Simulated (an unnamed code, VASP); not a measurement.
# PtS2 in VASP and in the unnamed code

```
S Pt
1.0
     3.68300    0.00000    0.00000
    -1.84150    3.18957    0.00000
     0.00000    0.00000   30.82549
S Pt
2 1
Direct
  0.66667 0.33333 0.45971
  0.33333 0.66667 0.54029
  0.00000 0.00000 0.50000
```

Alike in both runs: task single point; functional PBE; dispersion D3(BJ); k mesh 9 × 9 × 1; occupations gaussian, width 0.02 eV; no spin polarisation.

|  | VASP | unnamed code |
| --- | --- | --- |
| version | VASP 6.6.1 | unnamed code |
| potentials or method | VASP PAW PBE potentials, release 64 (S, Pt) | scalar-relativistic, plane waves, PAW |
| plane-wave cutoff (eV) | 520 | 420 |
| valence electrons in the cell | 22 | 30 |

|  | VASP | unnamed code | unnamed code less VASP |
| --- | --- | --- | --- |
| gap on the k mesh at the Fermi level (eV) | 1.68 | 1.68 | 0.000 |
| least direct gap on the mesh (eV) | 1.70 | 1.70 | -0.001 |
| rms of the force components (eV/Å) | 0.412 | 0.398 | -0.0138 |

VASP's potentials hold 22 valence electrons a cell and the unnamed code's 30, so a difference there can come from the potentials and not from the codes.

Neither program's run includes spin-orbit coupling.

How long it took:

- unnamed code: 5.5 s of wall time on 1 thread of an Arm Neoverse V1, started by `dft run input.yaml --threads 1 --pin off --max-ram 3072MiB --backend cpu --events-out ev --progress --plain --runs-dir out`.

Each run was timed once on a host shared with other jobs, which can slow it. A run may also have computed things that aren't shown. The unnamed code was a development build. These times show the scale of the cost.
